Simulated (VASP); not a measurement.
# NiO in VASP: notebook

NiO is run at these levels: PBE+U; tasks: electric field gradients, single point.

Everything below comes from runs of VASP 6.6.1. Logs are shortened: lines on timing, memory, paths and dates and some standing lists are left out, and cuts for length are marked.

### Step 1. The cell of the first run

The typed cell holds 4 atoms: a = 3.007 Å, b = 3.007 Å, c = 5.203 Å, α = 73.21°, β = 90.00°, γ = 60.00°.

### Step 2. Electric field gradients, PBE+U, collinear spin, antiferromagnetic start

The input, INCAR:

```
SYSTEM = NiO
ALGO = Normal
EDIFF = 1E-8
ENCUT = 520
GGA = PE
GGA_COMPAT = .False.
ISIF = 2
ISMEAR = 0
ISPIN = 2
LASPH = .True.
LCHARG = .False.
LDAU = .True.
LDAUJ = 0 0
LDAUL = 2 -1
LDAUPRINT = 1
LDAUTYPE = 2
LDAUU = 6.2 0
LEFG = .True.
LMAXMIX = 4
LORBIT = 11
LREAL = .False.
LWAVE = .False.
MAGMOM = 1.85 -1.85 0 0
NBANDS = 36
NELM = 200
PREC = Accurate
SIGMA = 0.05
```

The input, KPOINTS:

```
k-points
0
Gamma
  10 10 10
  0 0 0
```

The input, POSCAR:

```
NiO
1.0
    0.0000000000      2.1261677476      2.1261677476
    2.1261677476      0.0000000000      2.1261677476
    4.2493520266      2.1231842790     -2.1231842790
Ni O
2 2
Direct
    0.0000000000      0.0000000000      0.0000000000
    0.5000000000      0.0000000000      0.5000000000
    0.7500000000      0.4999999999      0.2500000001
    1.2500000000      0.5000000001      0.7499999999
```

Potentials or basis: VASP PAW PBE potentials, release 64 (Ni_sv_GW, O).

On the command line:

```bash
cat potpaw_PBE.64/Ni_sv_GW/POTCAR potpaw_PBE.64/O/POTCAR > POTCAR
mpirun -np 1 vasp_std > vasp.out
```

OUTCAR:

```text
SYSTEM = NiO
   EDIFF = 1E-8
   ENCUT = 520
   GGA = PE
   ISIF = 2
   ISMEAR = 0
   ISPIN = 2
   LASPH = .True.
   LORBIT = 11
   LREAL = .False.
   NELM = 200
   PREC = Accurate

 ion  position               nearest neighbor table
   1  0.000  0.000  0.000-   3 2.13   3 2.13   4 2.13   4 2.13   3 2.13   4 2.13
   2  0.500  0.000  0.500-   3 2.13   4 2.13   4 2.13   4 2.13   3 2.13   3 2.13
   3  0.750  0.500  0.250-   2 2.13   2 2.13   2 2.13   1 2.13   1 2.13   1 2.13
   4  0.250  0.500  0.750-   2 2.13   2 2.13   2 2.13   1 2.13   1 2.13   1 2.13

  LATTYP: Found a trigonal (rhomboedric) cell.
 ALAT       =     5.2031543905
 COS(alpha) =     0.8330210882

  Lattice vectors:

 A1 = (   4.2493520266,   2.1231842790,  -2.1231842790)
 A2 = (   2.1231842790,   2.1231842790,  -4.2493520266)
 A3 = (   2.1231842790,   4.2493520266,  -2.1231842790)

Analysis of symmetry for initial positions (statically):
=====================================================================
 Subroutine PRICEL returns following result:

  LATTYP: Found a trigonal (rhomboedric) cell.
 ALAT       =     3.0047460040
 COS(alpha) =     0.4992977773
[... 12 lines left out ...]
 Subroutine GETGRP returns: Found 12 space group operations
 (whereof 12 operations were pure point group operations)
 out of a pool of 12 trial point group operations.

The static configuration has the point symmetry D_3d.

Analysis of symmetry for dynamics (positions and initial velocities):
=====================================================================
 Subroutine PRICEL returns following result:

  LATTYP: Found a trigonal (rhomboedric) cell.
 ALAT       =     3.0047460040
 COS(alpha) =     0.4992977773
[... 12 lines left out ...]
 Subroutine GETGRP returns: Found 12 space group operations
 (whereof 12 operations were pure point group operations)
 out of a pool of 12 trial point group operations.

The dynamic configuration has the point symmetry D_3d.

Analysis of structural, dynamic, and magnetic symmetry:
=====================================================================
 Subroutine PRICEL returns following result:

  LATTYP: Found a trigonal (rhomboedric) cell.
 ALAT       =     3.0047460040
 COS(alpha) =     0.4992977773
[... 12 lines left out ...]
 Subroutine GETGRP returns: Found 12 space group operations
 (whereof 12 operations were pure point group operations)
 out of a pool of 12 trial point group operations.

The overall configuration has the point symmetry D_3d.

 Subroutine INISYM returns: Found 12 space group operations
 (whereof 12 operations are pure point group operations),
 and found     2 'primitive' translations

----------------------------------------------------------------------------------------

                                     Primitive cell

  volume of cell :      19.2028

  direct lattice vectors                    reciprocal lattice vectors
    -2.124676013  0.001491734  2.124676013    -0.235247471  0.235082304  0.235247471
    -2.124676013 -2.124676013 -0.001491734    -0.235247471 -0.235247471 -0.235082304
     0.001491734 -2.124676013  2.124676013     0.235082304 -0.235247471  0.235247471

  length of vectors
     3.004746004  3.004746004  3.004746004     0.407365236  0.407365236  0.407365236

  position of ions in fractional coordinates (direct lattice)
     0.000000000  0.000000000  0.000000000
     0.500000000  0.500000000  0.500000000

  ion indices of the primitive-cell ions
   primitive index   ion index
                 1           1
                 2           3

----------------------------------------------------------------------------------------

 KPOINTS: k-points

Automatic generation of k-mesh.
 Grid dimensions read from file:
 generate k-points for:   10   10   10

 Generating k-lattice:
[... 132 lines left out ...]
  o =  0.9315  v =  0.0000  0.0000  0.0000  0.0000  0.0000 -0.0135 -0.7138  0.0000  0.7002 -0.0004      0.0000  0.0000  0.0000  0.0000  0.0000  0.0000  0.0000  0.0000  0.0000  0.0000
  o =  0.9315  v =  0.0000  0.0000  0.0000  0.0000  0.0000  0.8164  0.3965 -0.0004  0.4199 -0.0000      0.0000  0.0000  0.0000  0.0000  0.0000  0.0000  0.0000  0.0000  0.0000  0.0000
  o =  0.9392  v =  0.5774 -0.5774  0.0000 -0.5774 -0.0000  0.0000  0.0000  0.0000  0.0000  0.0000      0.0000  0.0000  0.0000  0.0000  0.0000  0.0000  0.0000  0.0000  0.0000  0.0000
  o =  0.9392  v =  0.7767  0.1704  0.0008  0.6064  0.0003  0.0000  0.0000  0.0000  0.0000  0.0000      0.0000  0.0000  0.0000  0.0000  0.0000  0.0000  0.0000  0.0000  0.0000  0.0000
  o =  0.9392  v = -0.2517 -0.7985 -0.0003  0.5468  0.0008  0.0000  0.0000  0.0000  0.0000  0.0000      0.0000  0.0000  0.0000  0.0000  0.0000  0.0000  0.0000  0.0000  0.0000  0.0000
  o =  0.9646  v =  0.0000  0.0006  0.0000 -0.0006  1.0000  0.0000  0.0000  0.0000  0.0000  0.0000      0.0000  0.0000  0.0000  0.0000  0.0000  0.0000  0.0000  0.0000  0.0000  0.0000
  o =  0.9646  v =  0.0007  0.0004 -1.0000  0.0004  0.0000  0.0000  0.0000  0.0000  0.0000  0.0000      0.0000  0.0000  0.0000  0.0000  0.0000  0.0000  0.0000  0.0000  0.0000  0.0000

atom =   2  type =  1  l = 2

 onsite density matrix

spin component  1

  0.9315  0.0000 -0.0002  0.0000 -0.0000
  0.0000  0.9315 -0.0001 -0.0000  0.0002
 -0.0002 -0.0001  0.1025 -0.0001  0.0000
  0.0000 -0.0000 -0.0001  0.9315 -0.0002
 -0.0000  0.0002  0.0000 -0.0002  0.1025

spin component  2

  0.9392  0.0000 -0.0000  0.0000  0.0000
  0.0000  0.9392 -0.0000 -0.0000  0.0000
 -0.0000 -0.0000  0.9646 -0.0000  0.0000
  0.0000 -0.0000 -0.0000  0.9392 -0.0000
  0.0000  0.0000  0.0000 -0.0000  0.9646

 occupancies and eigenvectors

  o =  0.1025  v = -0.0000 -0.0003 -0.0087  0.0002  1.0000  0.0000  0.0000  0.0000  0.0000  0.0000      0.0000  0.0000  0.0000  0.0000  0.0000  0.0000  0.0000  0.0000  0.0000  0.0000
  o =  0.1025  v = -0.0003 -0.0001 -1.0000 -0.0001 -0.0087  0.0000  0.0000  0.0000  0.0000  0.0000      0.0000  0.0000  0.0000  0.0000  0.0000  0.0000  0.0000  0.0000  0.0000  0.0000
  o =  0.9315  v =  0.5774 -0.5774 -0.0000 -0.5774  0.0000  0.0000  0.0000  0.0000  0.0000  0.0000      0.0000  0.0000  0.0000  0.0000  0.0000  0.0000  0.0000  0.0000  0.0000  0.0000
  o =  0.9315  v =  0.2375 -0.5578 -0.0001  0.7953 -0.0003  0.0000  0.0000  0.0000  0.0000  0.0000      0.0000  0.0000  0.0000  0.0000  0.0000  0.0000  0.0000  0.0000  0.0000  0.0000
  o =  0.9315  v = -0.7812 -0.5963  0.0003 -0.1849 -0.0001  0.0000  0.0000  0.0000  0.0000  0.0000      0.0000  0.0000  0.0000  0.0000  0.0000  0.0000  0.0000  0.0000  0.0000  0.0000
  o =  0.9392  v =  0.0000  0.0000  0.0000  0.0000  0.0000 -0.5774  0.5774 -0.0000  0.5774  0.0000      0.0000  0.0000  0.0000  0.0000  0.0000  0.0000  0.0000  0.0000  0.0000  0.0000
  o =  0.9392  v =  0.0000  0.0000  0.0000  0.0000  0.0000  0.7376  0.0655  0.0008  0.6721  0.0004      0.0000  0.0000  0.0000  0.0000  0.0000  0.0000  0.0000  0.0000  0.0000  0.0000
  o =  0.9392  v =  0.0000  0.0000  0.0000  0.0000  0.0000 -0.3502 -0.8139 -0.0004  0.4636  0.0008      0.0000  0.0000  0.0000  0.0000  0.0000  0.0000  0.0000  0.0000  0.0000  0.0000
  o =  0.9646  v =  0.0000  0.0000  0.0000  0.0000  0.0000 -0.0007 -0.0004  1.0000 -0.0004 -0.0000      0.0000  0.0000  0.0000  0.0000  0.0000  0.0000  0.0000  0.0000  0.0000  0.0000
  o =  0.9646  v =  0.0000  0.0000  0.0000  0.0000  0.0000  0.0000  0.0006  0.0000 -0.0006  1.0000      0.0000  0.0000  0.0000  0.0000  0.0000  0.0000  0.0000  0.0000  0.0000  0.0000

 number of electron      48.0000022 magnetization      -0.0000000

 Free energy of the ion-electron system (eV)
  ---------------------------------------------------
  ext. energy  EPLUGINS =         0.00000000
  ---------------------------------------------------
  free energy    TOTEN  =       -20.63867787 eV

  energy without entropy =      -20.63867787  energy(sigma->0) =      -20.63867787

 E-fermi :   5.5317     XC(G=0): -12.6871

 val. band max:        4.9970752058   @ k =   0.0000   0.0000   0.5000
 cond. band min:       7.8010536439   @ k =   0.0000   0.0000   0.0000
 fundamental gap:      2.8039784381
 Fermi energy:         5.5317335637

 spin component 1

 k-point     1 :       0.0000    0.0000    0.0000
  band No.  band energies     occupation
      1     -98.3166      1.00000
      2     -96.0719      1.00000
      3     -58.7170      1.00000
      4     -58.7085      1.00000
      5     -58.7085      1.00000
      6     -56.5283      1.00000
[... 1865 lines left out ...]
     35      26.8283      0.00000
     36      27.5112      0.00000

 [... further k-points ...]
[... 5 lines left out ...]
  --------------------------------------------------------------------------------------
  -------------------------------------------------------------------------------------
  Total       -0.7624050     -0.7624050     -0.7624050     -0.0034388      0.0034388      0.0034388
  in kB      -31.8054119    -31.8054119    -31.8054119     -0.1434582      0.1434582      0.1434582
  external PRESSURE =     -31.8054119 kB  Pullay stress =       0.0000000 kB

 VOLUME and BASIS-vectors are now :
 -----------------------------------------------------------------------------
  energy-cutoff  :      520.00
  volume of cell :       38.41
      direct lattice vectors                 reciprocal lattice vectors
     0.000000000  2.126167748  2.126167748    -0.117541152  0.352788624  0.117541152
     2.126167748  0.000000000  2.126167748     0.235082304 -0.235247471  0.235247471
     4.249352027  2.123184279 -2.123184279     0.117706319  0.117706319 -0.117706319

 POSITION                                       TOTAL-FORCE (eV/Angst)
 -----------------------------------------------------------------------------------
      0.00000      0.00000      0.00000        -0.000000      0.000000     -0.000000
      2.12468      2.12468      0.00149         0.000000      0.000000     -0.000000
      2.12542      2.12542      2.12691        -0.000000      0.000000     -0.000000
      4.25010      2.12393      0.00224        -0.000000     -0.000000      0.000000
 -----------------------------------------------------------------------------------
    total drift:                               -0.000000     -0.000000      0.000000

  FREE ENERGIE OF THE ION-ELECTRON SYSTEM (eV)
  ---------------------------------------------------
  free  energy   TOTEN  =       -20.6386778670 eV

  energy  without entropy=      -20.6386778670  energy(sigma->0) =      -20.63867787

 Electric field gradients (V/A^2)
---------------------------------------------------------------------
 ion       V_xx      V_yy      V_zz      V_xy      V_xz      V_yz
---------------------------------------------------------------------
   1      -0.000     0.006    -0.005    -0.049     0.039     0.035
   2      -0.000     0.006    -0.005    -0.049     0.039     0.035
   3      -0.001     0.003    -0.002    -0.756     0.754     0.752
   4      -0.001     0.003    -0.002    -0.756     0.754     0.752
---------------------------------------------------------------------

 Electric field gradients after diagonalization (V/A^2)
 (convention: |V_zz| > |V_xx| > |V_yy|)
----------------------------------------------------------------------
 ion       V_xx      V_yy      V_zz     asymmetry (V_yy - V_xx)/ V_zz
----------------------------------------------------------------------
   1       0.052     0.030    -0.082       0.261
   2       0.052     0.030    -0.082       0.261
   3       0.757     0.751    -1.509       0.004
   4       0.757     0.751    -1.509       0.004
----------------------------------------------------------------------

           NMR quadrupolar parameters

 Cq : quadrupolar parameter    Cq=e*Q*V_zz/h
 eta: asymmetry parameters     (V_yy - V_xx)/ V_zz
 Q  : nuclear electric quadrupole moment in mb (millibarn)
----------------------------------------------------------------------
 ion       Cq(MHz)       eta       Q (mb)
----------------------------------------------------------------------
   1      -0.000       0.261       1.000
   2      -0.000       0.261       1.000
   3      -0.004       0.004       1.000
   4      -0.004       0.004       1.000
----------------------------------------------------------------------

 total charge

# of ion       s       p       d       f       tot
--------------------------------------------------
    1        2.157   6.226   7.720   0.008  16.111
    2        2.157   6.226   7.720   0.008  16.111
    3        1.551   3.459   0.000   0.000   5.010
    4        1.551   3.459   0.000   0.000   5.010
--------------------------------------------------
tot          7.416  19.371  15.441   0.016  42.243

 magnetization (x)

# of ion       s       p       d       f       tot
--------------------------------------------------
    1        0.001  -0.001   1.745   0.001   1.746
    2       -0.001   0.001  -1.745  -0.001  -1.746
    3        0.000   0.000   0.000   0.000   0.000
    4        0.000   0.000   0.000   0.000   0.000
--------------------------------------------------
tot          0.000   0.000   0.000   0.000   0.000
```

Run time: 8.6 min. Hardware: 1 thread of Intel Xeon Platinum 8259CL at 2.50GHz (Skylake/Cascade Lake), shared host; peak memory 0.37 GiB.

What came out:

```
Free energy                                           : -20.6387 eV
Pressure                                              : -3.2 GPa
Band gap on the k mesh                                : 2.80 eV
Net moment                                            : 0.00 μB per cell
Site moments                                          : Ni +1.75, -1.75; O +0.00 μB
Largest electric field gradient by atom               : Ni -0.1; O -1.5 V/Å²
Valence electrons inside the program's atomic spheres : Ni 16.11; O 5.01
```

Electric field gradients, principal values (V/Å²):
| atom | least | middle | greatest (by size) |
| --- | --- | --- | --- |
| 1 Ni | 0.030 | 0.052 | -0.082 |
| 2 Ni | 0.030 | 0.052 | -0.082 |
| 3 O | 0.751 | 0.757 | -1.509 |
| 4 O | 0.751 | 0.757 | -1.509 |

Eigenvalues of the final occupation matrices:
```
    site  spin  trace               eigenvalues
site 1 d     1   4.75  0.94 0.94 0.94 0.96 0.96
site 1 d     2   3.00  0.10 0.10 0.93 0.93 0.93
site 2 d     1   3.00  0.10 0.10 0.93 0.93 0.93
site 2 d     2   4.75  0.94 0.94 0.94 0.96 0.96
```

Caveat: the cell stands under tension; without QUAD_EFG the Cq values of the log hold for a quadrupole moment of 1 mb, not for the nuclei.

### Step 3. Single point, PBE+U, collinear spin, antiferromagnetic start

This run uses another cell than the first one, of 9.72 Å³/atom.

The input, INCAR:

```
SYSTEM = NiO
PREC = Accurate
ENCUT = 700
EDIFF = 1E-6
ISMEAR = 0
SIGMA = 0.05
LREAL = .FALSE.
LASPH = .TRUE.
NELM = 200
ALGO = Normal
ISIF = 2
LWAVE = .FALSE.
LCHARG = .TRUE.
ISPIN = 2
MAGMOM = 2 -2 0 0
LORBIT = 11
LMAXMIX = 4
LDAU = .TRUE.
LDAUTYPE = 2
LDAUL = 2 -1
LDAUU = 6.2 0
LDAUJ = 0 0
LDAUPRINT = 1
GGA = PE
LELF = .TRUE.
LVHAR = .TRUE.
NBANDS = 36
GGA_COMPAT = .FALSE.
```

The input, KPOINTS:

```
Automatic mesh
0
G
  6 6 6
  0 0 0
```

The input, POSCAR:

```
NiO
1.0
    0.0000000000      2.1337896542      2.1337896542
    2.1337896542      0.0000000000      2.1337896542
    4.2675793084      2.1337896542     -2.1337896542
Ni O
2 2
Direct
    0.0000000000      0.0000000000      0.0000000000
    0.5000000000      0.0000000000      0.5000000000
    0.7500000000      0.5000000000      0.2500000000
    1.2500000000      0.5000000000      0.7500000000
```

Potentials or basis: VASP PAW PBE potentials, release 64 (Ni_sv_GW, O).

On the command line:

```bash
cat potpaw_PBE.64/Ni_sv_GW/POTCAR potpaw_PBE.64/O/POTCAR > POTCAR
mpirun -np 1 vasp_std > vasp.out
```

Wall time 4.3 min (1 thread of AMD EPYC 7R13 (Zen 3), shared host); peak memory 0.26 GiB.

It converged, with:

| Property | Result |
| --- | --- |
| Free energy | -20.6559 eV |
| Pressure | -4.1 GPa |
| Band gap on the k mesh | 2.73 eV |
| Net moment | 0.00 μB per cell |
| Site moments | Ni +1.75, -1.75; O +0.00 μB |
| Valence electrons inside the program's atomic spheres | Ni 16.07; O 5.00 |

Stress tensor (GPa, compression positive):
```
-4.13 -0.09  0.09
-0.09 -4.13  0.09
 0.09  0.09 -4.13
```

Levels at points of the mesh, in eV from the valence-band top:
Spin up:
| k point | band 21 | band 22 | band 23 | band 24 | band 25 | band 26 | band 27 | band 28 |
| --- | --- | --- | --- | --- | --- | --- | --- | --- |
| (0.00, 0.00, 0.00) | -0.82 | -0.81 | -0.66 | -0.66 | 2.73 | 4.64 | 4.64 | 6.86 |
| (0.50, 0.00, 0.00) | -1.57 | -1.53 | -1.17 | -0.56 | 4.56 | 4.60 | 8.49 | 8.78 |
| (0.00, 0.50, 0.00) | -2.11 | -1.64 | -0.57 | -0.46 | 4.82 | 4.93 | 6.86 | 7.19 |
| (0.00, 0.00, 0.50) | -1.28 | -1.28 | 0.00 | 0.00 | 4.48 | 4.48 | 5.46 | 5.59 |
Spin down:
| k point | band 20 | band 21 | band 22 | band 23 | band 24 | band 25 | band 26 | band 27 | band 28 | band 29 |
| --- | --- | --- | --- | --- | --- | --- | --- | --- | --- | --- |
| (0.00, 0.00, 0.00) | -0.82 | -0.82 | -0.81 | -0.66 | -0.66 | 2.73 | 4.64 | 4.64 | 6.86 | 11.06 |
| (0.50, 0.00, 0.00) | -1.95 | -1.57 | -1.53 | -1.17 | -0.56 | 4.56 | 4.60 | 8.49 | 8.78 | 10.74 |
| (0.00, 0.50, 0.00) | -2.11 | -2.11 | -1.64 | -0.57 | -0.46 | 4.82 | 4.93 | 6.86 | 7.19 | 11.06 |
| (0.00, 0.00, 0.50) | -1.70 | -1.28 | -1.28 | 0.00 | 0.00 | 4.48 | 4.48 | 5.46 | 5.59 | 13.01 |

Eigenvalues of the final occupation matrices:
```
    site  spin  trace               eigenvalues
site 1 d     1   4.74  0.94 0.94 0.94 0.96 0.96
site 1 d     2   2.99  0.10 0.10 0.93 0.93 0.93
site 2 d     1   2.99  0.10 0.10 0.93 0.93 0.93
site 2 d     2   4.74  0.94 0.94 0.94 0.96 0.96
```

Caveat: the cell stands under tension. A k mesh can miss the band edges.
